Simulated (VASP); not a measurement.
## InAs: single point with PBE+D3(BJ)

The system is InAs, a slab with vacuum.

```xyz
4
Lattice="4.3354 0.0000 0.0000 -2.1677 3.7545 0.0000 0.0000 0.0000 18.8391" Properties=species:S:1:pos:R:3 pbc="T T T"
In    0.0000    2.5030    5.1695
In    0.7226    2.0858    9.7991
As    2.1677    1.2515    4.5000
As    2.8902    0.8343    9.1295
```

| Property | Result |
| --- | --- |
| Program | VASP 6.6.1 |
| Task | single point |
| Functional | PBE |
| Dispersion | D3(BJ) |
| Potentials or basis | VASP PAW PBE potentials, release 64 (In_d, As) |
| Cutoff | 400 eV |
| k mesh | 6 × 6 × 1 |
| Occupations | gaussian, width 0.05 eV |
| Spin | no spin polarisation |
| Dipole correction | yes |
| Further INCAR settings | ALGO = Normal; EDIFF = 1e-06; NBANDS = 26; NELMDL = -8 |

```json
{
 "Largest force": "0.105 eV/Å",
 "Band gap on the k mesh": "0.11 eV, indirect (least direct gap 0.12 eV)",
 "Dispersion energy per atom": "-0.177 eV"
}
```

Forces in eV/Å, atoms in the order of the input:
```
In   0.001 -0.001  0.101
In  -0.003  0.002  0.012
As  -0.031  0.018 -0.016
As   0.033 -0.019 -0.098
```

Levels at points of the mesh, in eV from the valence-band top:
| k point | band 15 | band 16 | band 17 | band 18 | band 19 | band 20 | band 21 | band 22 |
| --- | --- | --- | --- | --- | --- | --- | --- | --- |
| (0.00, 0.00, 0.00) | -0.79 | -0.78 | -0.02 | -0.01 | 0.11 | 0.84 | 2.42 | 3.90 |
| (0.50, 0.00, 0.00) | -2.02 | -1.35 | -1.24 | -0.40 | 0.78 | 1.66 | 2.07 | 2.78 |
| (0.50, 0.50, 0.00) | -2.02 | -1.34 | -1.25 | -0.45 | 0.95 | 1.47 | 2.14 | 2.79 |

Wall time 110 s on 1 thread of Intel(R) Xeon(R) Platinum 8488C (Sapphire Rapids), with other jobs on the host, peak memory 0.33 GiB.

Caveat: spin-orbit coupling is left out, which moves the levels of the heavy elements.
